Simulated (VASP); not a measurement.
Here is a VASP 6.6.1 calculation.

Contents of POSCAR:

```
PbSe
1.0
    0.0000000000      3.1091813302      3.1091813302
    3.1091813302      0.0000000000      3.1091813302
    3.1091813302      3.1091813302      0.0000000000
Pb Se
1 1
Direct
    0.0000000000      0.0000000000      0.0000000000
    0.5000000000      0.5000000000      0.5000000000
```

INCAR.step1

```
SYSTEM = PbSe
  PREC = Accurate
  ENCUT = 400
  EDIFF = 1E-5
  ISMEAR = 0
  SIGMA = 0.01
  LREAL = .FALSE.
  LASPH = .TRUE.
  NELM = 120
  ALGO = Normal
  ISIF = 2
  LWAVE = .TRUE.
  LCHARG = .FALSE.
  GGA = PE
  NBANDS = 17
  GGA_COMPAT = .FALSE.
```

INCAR.step2

```
SYSTEM = PbSe
  PREC = Accurate
  ENCUT = 400
  EDIFF = 1E-6
  ISMEAR = 0
  SIGMA = 0.01
  LREAL = .FALSE.
  LASPH = .TRUE.
  NELM = 120
  ALGO = Normal
  ISIF = 2
  LWAVE = .FALSE.
  LCHARG = .FALSE.
  GGA = PE
  LHFCALC = .TRUE.
  HFSCREEN = 0.2079
  PRECFOCK = Normal
  ISTART = 1
  NBANDS = 17
  GGA_COMPAT = .FALSE.
```

Contents of KPOINTS:

```
Automatic mesh
0
G
  6 6 6
  0 0 0
```

Potentials or basis: VASP PAW PBE potentials, release 64 (Pb_d, Se).

The run is started by

```sh
$ cat potpaw_PBE.64/Pb_d/POTCAR potpaw_PBE.64/Se/POTCAR > POTCAR
$ cp INCAR.step1 INCAR
$ mpirun -np 1 vasp_std > vasp.out
$ cp INCAR.step2 INCAR
$ mpirun -np 1 vasp_std > vasp.out
```

Question: Predict the band gap on the k mesh.

Answer: 0.87 eV.

Question: Estimate the pressure.

Answer: -1.2 GPa.

Caveat: the PAW data sets were made with another functional, which shifts forces and pressure a little; spin-orbit coupling is left out, which moves the levels of the heavy elements. A k mesh can miss the band edges.

Timing: the HSE06 single point behind this (2 atoms in its input) needed 98 min of wall time on one MPI rank of Intel Xeon 8259CL. The host was shared, so the time is rough.
